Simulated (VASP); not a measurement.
# AlGa3N4 (P1) in VASP: further runs, part 2 of 2

VASP 6.6.1.

## (3) Single point, r2SCAN (atoms moved at random and the cell strained at random)

The input, POSCAR:

```
AlGa3N4
1.0
    5.3537220485      0.0575228595      0.1101572945
    0.0354099318      3.2369686835     -0.0103231630
    0.1135365716     -0.0179144178      5.6344101584
Al Ga N
1 3 4
Direct
    0.0566055876      0.5728567452      0.6350882928
    0.4690234866      0.4748530911      0.3330441295
    0.5459664247     -0.1884113610      0.8435767504
    0.9904725433      0.1225592491      0.2506922181
    0.0868350658      0.4753202701      0.2629817211
    0.0939982867      0.1112649512      0.8735329272
    0.6150495047      0.0085173436      0.1658240843
    0.6296491105      0.4230397107      0.6352608765
```

The input, INCAR.step1:

```
PREC = Accurate
ENCUT = 520
ISMEAR = 0
SIGMA = 0.05
LREAL = False
LASPH = True
NELM = 80
NBANDS = 41
GGA = PE
ALGO = Normal
EDIFF = 1E-4
LWAVE = True
LCHARG = False
```

The input, INCAR.step2:

```
PREC = Accurate
ENCUT = 520
EDIFF = 1E-6
ISMEAR = 0
SIGMA = 0.05
LREAL = False
LASPH = True
NELM = 80
ALGO = Normal
ISIF = 2
LWAVE = False
LCHARG = True
METAGGA = R2SCAN
LMIXTAU = True
LELF = True
LVHAR = True
NBANDS = 41
ISTART = 1
```

The input, KPOINTS:

```
regular mesh
0
Gamma
  6 8 4
```

Potentials or basis: VASP PAW PBE potentials, release 64 (Al, Ga_d, N).

Command:

```console
cat potpaw_PBE.64/Al/POTCAR potpaw_PBE.64/Ga_d/POTCAR potpaw_PBE.64/N/POTCAR > POTCAR
cp INCAR.step1 INCAR
mpirun -np 1 vasp_std > vasp.out
cp INCAR.step2 INCAR
mpirun -np 1 vasp_std > vasp.out
```

OUTCAR:

```text
PREC = Accurate
   ENCUT = 520
   EDIFF = 1E-6
   ISMEAR = 0
   LREAL = False
   LASPH = True
   NELM = 80
   ISIF = 2
   METAGGA = R2SCAN
   ISTART = 1

 ion  position               nearest neighbor table
   1  0.057  0.573  0.635-   6 2.03   5 2.12   6 2.21   8 2.35   4 2.64   2 2.74   4 2.84   3 3.02
                             3 3.03
   2  0.469  0.475  0.333-   7 1.91   8 1.95   5 2.10   7 2.12   1 2.74   4 2.88
   3  0.546  0.812  0.844-   8 1.75   7 1.97   1 3.02   1 3.03
   4  0.990  0.123  0.251-   5 1.27   7 2.12   5 2.15   6 2.17   1 2.64   1 2.84   2 2.88
   5  0.087  0.475  0.263-   4 1.27   2 2.10   1 2.12   4 2.15
   6  0.094  0.111  0.874-   1 2.03   4 2.17   1 2.21
   7  0.615  0.009  0.166-   2 1.91   3 1.97   2 2.12   4 2.12
   8  0.630  0.423  0.635-   3 1.75   2 1.95   1 2.35

  LATTYP: Found a triclinic cell.
 ALAT       =     8.5573689871
 B/A-ratio  =     0.3782913675
 C/A-ratio  =     1.4810470284
 COS(alpha) =     0.0036651308
 COS(beta)  =     0.5997679898
 COS(gamma) =     0.7525348648

  Lattice vectors:

 A1 = (  -0.1843564352,  -6.4560229492,  -5.6137638324)
 A2 = (  -0.0354099318,  -3.2369686835,   0.0103231630)
 A3 = (  -5.5807951917,  -0.0216940239, -11.3789776113)

Analysis of symmetry for initial positions (statically):
=====================================================================
 Subroutine PRICEL returns:
 Original cell was already a primitive cell.

 Routine SETGRP: Setting up the symmetry group for a
 triclinic supercell.

 Subroutine GETGRP returns: Found  1 space group operations
 (whereof  1 operations were pure point group operations)
 out of a pool of  2 trial point group operations.

The static configuration has the point symmetry C_1 .

Analysis of symmetry for dynamics (positions and initial velocities):
=====================================================================
 Subroutine PRICEL returns:
 Original cell was already a primitive cell.

 Routine SETGRP: Setting up the symmetry group for a
 triclinic supercell.

 Subroutine GETGRP returns: Found  1 space group operations
 (whereof  1 operations were pure point group operations)
 out of a pool of  2 trial point group operations.

The dynamic configuration has the point symmetry C_1 .

 Subroutine INISYM returns: Found  1 space group operations
 (whereof  1 operations are pure point group operations),
 and found     1 'primitive' translations

----------------------------------------------------------------------------------------

                                     Primitive cell

  volume of cell :      97.5903

  direct lattice vectors                    reciprocal lattice vectors
     5.353722048  0.057522860  0.110157295     0.186885654 -0.002056415 -0.003772391
     0.035409932  3.236968684 -0.010323163    -0.003341324  0.308970908  0.001049692
     0.113536572 -0.017914418  5.634410158    -0.003659888  0.000606290  0.177556544

  length of vectors
     5.355164169  3.237178816  5.635582429     0.186935036  0.308990757  0.177595294

  position of ions in fractional coordinates (direct lattice)
     0.056605588  0.572856745  0.635088293
     0.469023487  0.474853091  0.333044130
     0.545966425  0.811588639  0.843576750
[... 48 lines left out ...]
  0.500000  0.000000 -0.000000      1.000000
 -0.000000  0.125000  0.000000      2.000000
  0.166667  0.125000 -0.000000      2.000000
[... 16 lines left out ...]
 -0.000000  0.500000  0.000000      1.000000
  0.166667  0.500000 -0.000000      2.000000
 [... further k-points ...]
   k-points           NKPTS =    100   k-points in BZ     NKDIM =    100   number of bands    NBANDS=     41
   number of dos      NEDOS =    301   number of ions     NIONS =      8
   total plane-waves  NPLWV =  40320
   dimension x,y,z NGX =    40 NGY =   24 NGZ =   42
   dimension x,y,z NGXF=    80 NGYF=   48 NGZF=   84
   ions per type =               1   3   4
   NGX,Y,Z   is equivalent  to a cutoff of  12.42, 12.33, 12.39 a.u.
   NGXF,Y,Z  is equivalent  to a cutoff of  24.84, 24.65, 24.78 a.u.
 SYSTEM =  unknown system
   PREC   = accura    normal or accurate (medium, high low for compatibility)
   ISTART =      1    job   : 0-new  1-cont  2-samecut
   ICHARG =      0    charge: 1-file 2-atom 10-const
   ISPIN  =      1    spin polarized calculation?
   LNONCOLLINEAR =      F non collinear calculations
   LSORBIT =      F    spin-orbit coupling
   LASPH  =      T    aspherical Exc in radial PAW
   ENCUT  =  520.0 eV  38.22 Ry    6.18 a.u.   9.96  6.02 10.48*2*pi/ulx,y,z
   NELM   =     80;   NELMIN=  2; NELMDL=  0     # of ELM steps
   EDIFF  = 0.1E-05   stopping-criterion for ELM
   LREAL  =      F    real-space projection
   EDIFFG = 0.1E-04   stopping-criterion for IOM
   NSW    =      0    number of steps for IOM
   IBRION =     -1    ionic relax: 0-MD 1-quasi-New 2-CG
   NFREE  =      0    steps in history (QN), initial steepest desc. (CG)
   ISIF   =      2    stress and relaxation
   ISYM   =      2    0-nonsym 1-usesym 2-fastsym
   POTIM  = 0.5000    time-step for ionic-motion
   TEBEG  =    0.0;   TEEND  =   0.0 temperature during run
   PSTRESS=    0.0 pullay stress
   NELECT =      62.0000    total number of electrons
   NUPDOWN=      -1.0000    fix difference up-down
   EMIN   =  10.00;   EMAX   =-10.00  energy-range for DOS
   EFERMI =   0.00;   METHOD = LEGACY
   ISMEAR =     0;   SIGMA  =   0.05  broadening in eV -4-tet -1-fermi 0-gaus
   EFERMI_NEDOS =   21; number of points for ismear=-14 and -15
   IALGO  =     38    algorithm
   IMIX   =      4    mixing-type and parameters
     AMIX     =   0.40;   BMIX     =  1.00
     AMIX_MAG =   1.60;   BMIX_MAG =  1.00
  volume/ion in A,a.u.               =      12.20        82.32
  Fermi-wavevector in a.u.,A,eV,Ry     =   1.407354  2.659512 26.948296  1.980644
  Thomas-Fermi vector in A             =   2.529621
   LORBIT       =      0    0 simple, 1 ext, 2 COOP (PROOUT), +10 PAW based schemes
   METAGGA = R2SCAN    functional components
   LHFCALC =     F    Hartree Fock is set to
   AEXX    =    0.0000 exact exchange contribution
   IVDW    =     0    specifies the selected vdW correction
   LEPSILON=     F    determine dielectric tensor
   LRPA    =     F    only Hartree local field effects (RPA)
 non-spin polarized calculation
 Gauss-broadening in eV      SIGMA  =   0.05
  energy-cutoff  :      520.00
  volume of cell :       97.59
 maximum number of plane-waves:      2651
   NGX = 19   NGY = 13   NGZ = 21

 number of electron      62.0000016 magnetization

 Free energy of the ion-electron system (eV)
  ---------------------------------------------------
  ext. energy  EPLUGINS =         0.00000000
  ---------------------------------------------------
  free energy    TOTEN  =       -67.71053121 eV

  energy without entropy =      -67.71053121  energy(sigma->0) =      -67.71053121

 E-fermi :   5.3973     XC(G=0): -11.9358

 val. band max:        5.1714707785   @ k =  -0.0000   0.0000   0.5000
 cond. band min:       5.7326102416   @ k =   0.0000   0.0000   0.0000
 fundamental gap:      0.5611394631
 Fermi energy:         5.3972944257

 k-point     1 :       0.0000    0.0000    0.0000
  band No.  band energies     occupation
      1     -16.1299      2.00000
      2     -11.7539      2.00000
      3     -11.4694      2.00000
      4     -11.4300      2.00000
      5     -10.8346      2.00000
      6     -10.4789      2.00000
[... 1045 lines left out ...]
     40      13.4909      0.00000
     41      14.3591      0.00000

 [... further k-points ...]

------------------------ aborting loop because EDIFF is reached ----------------------------------------

  FORCE on cell =-STRESS in cart. coord.  units (eV):
  Direction    XX          YY          ZZ          XY          YZ          ZX
  --------------------------------------------------------------------------------------
  -------------------------------------------------------------------------------------
  Total        5.6542657     50.6045569     -6.9805757     24.2909086      6.2119866     -1.6518595
  in kB       92.8282588    830.7945163   -114.6028013    398.7932097    101.9845778    -27.1192136
  external PRESSURE =     269.6733246 kB  Pullay stress =       0.0000000 kB

 VOLUME and BASIS-vectors are now :
 -----------------------------------------------------------------------------
  energy-cutoff  :      520.00
  volume of cell :       97.59
      direct lattice vectors                 reciprocal lattice vectors
     5.353722048  0.057522860  0.110157295     0.186885654 -0.002056415 -0.003772391
     0.035409932  3.236968684 -0.010323163    -0.003341324  0.308970908  0.001049692
     0.113536572 -0.017914418  5.634410158    -0.003659888  0.000606290  0.177556544

 POSITION                                       TOTAL-FORCE (eV/Angst)
 -----------------------------------------------------------------------------------
      0.39544      1.84620      3.57867        -1.570670     -0.561773      4.320601
      2.56565      1.55810      1.92327         1.442284      0.908286     -0.973391
      3.04747      2.64338      4.80482        -1.047770      4.497942      1.780647
      5.33552      0.44920      1.52035       -24.981624    -51.982132     -8.040997
      0.51158      1.53888      1.48641        24.694776     52.106203      8.439347
      0.60636      0.34992      4.93105         1.025394     -1.701511     -4.786191
      3.31193      0.05998      1.00199        -0.262243     -1.655304      0.368188
      3.45807      1.39421      3.64431         0.699853     -1.611711     -1.108204
 -----------------------------------------------------------------------------------
    total drift:                                0.003889     -0.004452     -0.001828

  FREE ENERGIE OF THE ION-ELECTRON SYSTEM (eV)
  ---------------------------------------------------
  free  energy   TOTEN  =       -67.7105312085 eV

  energy  without entropy=      -67.7105312085  energy(sigma->0) =      -67.71053121
```

Run time: 11 min. Hardware: 1 thread of Intel Xeon 6975P-C (Granite Rapids), shared host; peak memory 0.42 GiB.

Results:

- Free energy: -67.7105 eV
- Pressure: 27.0 GPa
- Largest force: 58.276 eV/Å
- Band gap on the k mesh: 0.56 eV (least direct gap 0.72 eV)

Forces on the atoms (eV/Å):
```
Al   -1.571  -0.562   4.321
Ga    1.442   0.908  -0.973
Ga   -1.048   4.498   1.781
Ga  -24.982 -51.982  -8.041
N    24.695  52.106   8.439
N     1.025  -1.702  -4.786
N    -0.262  -1.655   0.368
N     0.700  -1.612  -1.108
```

Caveat: the cell differs from its parent crystal (atoms moved at random and the cell strained at random); atoms lie so close that the PAW spheres overlap strongly, which falsifies energies and pressures; the stress differs along the axes, from -11 to 83 GPa; semilocal functionals underestimate gaps, and a narrow one can read as zero; the PAW data sets were made with another functional, which shifts forces and pressure a little. A k mesh can miss the band edges.
